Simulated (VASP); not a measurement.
Wanted: the native input for a VASP 6.6.1 run.

| Property | Result |
| --- | --- |
| Task | single point |
| Functional | PBE |
| Potentials or basis | VASP PAW PBE potentials, release 64 (Hf_pv, P, O) |
| Cutoff | 520 eV |
| k mesh | 1 × 1 × 1 |
| Occupations | fermi-dirac, width 0.01 eV |
| Spin | collinear spin |
| Starting moments | [0.0, 0.0, 0.0, 0.0, 0.0, 0.0, 0.0, 0.14, 0.03, 0.02, 0.0, 0.01, 0.05, 0.01, 0.04, 0.0, 0.0, 0.08, 0.01, 0.1, 0.01, 0.02, 0.06, 0.0] μB |
| Fixed moment | 1 μB |
| Dipole correction | no |
| Further INCAR settings | ALGO = Normal; EDIFF = 1e-06; NBANDS = 108 |

The structure of Hf7PO16 (a cell with a defect) lies in POSCAR:

```
Hf7PO16
1.0
   -0.8929106187      5.2124939765      5.2775973300
    4.2687115496      0.0000000000      5.2725637241
    5.1616221682      5.2124939765     -0.0050336059
Hf P O
7 1 16
Direct
    0.4402705710      0.2683130227      0.0261852166
    0.9430853018      0.7746539202      0.5139208351
    0.0127808886      0.7823570512      0.9448106223
    0.5101950222      0.2618968111      0.4389149545
    0.0688478591      0.2149282151      0.4897751373
    0.5512950913      0.7529989715      0.9637404141
    0.9852586535      0.2281849064      0.0546058483
    0.5514018163      0.6160051201      0.5276567233
    0.1137868215      0.8532816484      0.6129183520
    0.6354808764      0.3483272571      0.1128688369
    0.0983642499      0.4199876666      0.1348363463
    0.6151399119      0.9335292035      0.6442065829
    0.3544636283      0.6522240014      0.9189119991
    0.8651609350      0.1649864109      0.3892699716
    0.3892151245      0.1052005377      0.3521245310
    0.8866737986      0.5862459000      0.8642308845
    0.3042873014      0.0446110331      0.0317432287
    0.7853475205      0.5395104847      0.5328601385
    0.0368196633      0.1325371021      0.8013425518
    0.5524916621      0.6170408562      0.3112492522
    0.1934178392      0.4656765992      0.4750081661
    0.6953146000      0.9770954284      0.9645822813
    0.4832860821      0.3924925783      0.6799854059
    0.9569100328      0.8822844029      0.2001214682
```

The input as run:

INCAR

```
SYSTEM = Hf7PO16
ALGO = Normal
EDIFF = 1E-6
ENCUT = 520
GGA = PE
GGA_COMPAT = .False.
ISIF = 2
ISMEAR = -1
ISPIN = 2
LASPH = .True.
LCHARG = .False.
LMAXMIX = 4
LORBIT = 11
LREAL = .False.
LWAVE = .False.
MAGMOM = 0 0 0 0 0 0 0 0.14 0.03 0.02 0 0.01 0.05 0.01 0.04 0 0 0.08 0.01 0.1 0.01 0.02 0.06 0
NBANDS = 108
NELM = 200
NUPDOWN = 1.0
PREC = Accurate
SIGMA = 0.01
```

KPOINTS

```
k-points
0
Gamma
  1 1 1
  0 0 0
```

Potentials or basis: VASP PAW PBE potentials, release 64 (Hf_pv, P, O).

Command:

```console
$ cat potpaw_PBE.64/Hf_pv/POTCAR potpaw_PBE.64/P/POTCAR potpaw_PBE.64/O/POTCAR > POTCAR
$ mpirun -np 1 vasp_gam > vasp.out
```

Results of the run:

```yaml
Pressure: -1.8 GPa
Largest_force: 0.443 eV/Å
Net_moment: 1.00 μB per cell
Site_moments: Hf +0.00, -0.00, +0.01 (each value once); P +0.30; O +0.03, +0.02, +0.00, +0.01, +0.04, +0.08, +0.10, +0.06 (each value once) μB
Valence_electrons_inside_the_program's_atomic_spheres: Hf 8.35, 8.37, 8.31, 8.41, 8.34, 8.30 (each value once); P 2.34; O 5.10, 5.09, 5.11, 5.06, 5.15, 5.14, 5.08 (each value once)
```

Caveat: the k points lie up to 1.11 Å⁻¹ apart, too coarse for converged energies, forces and pressures; the total moment is fixed, so each spin has its own Fermi level and the state may be an excited one.

It took 3.1 min on 1 thread of Intel Xeon 8481C, on a shared host, peak memory 0.5 GiB.
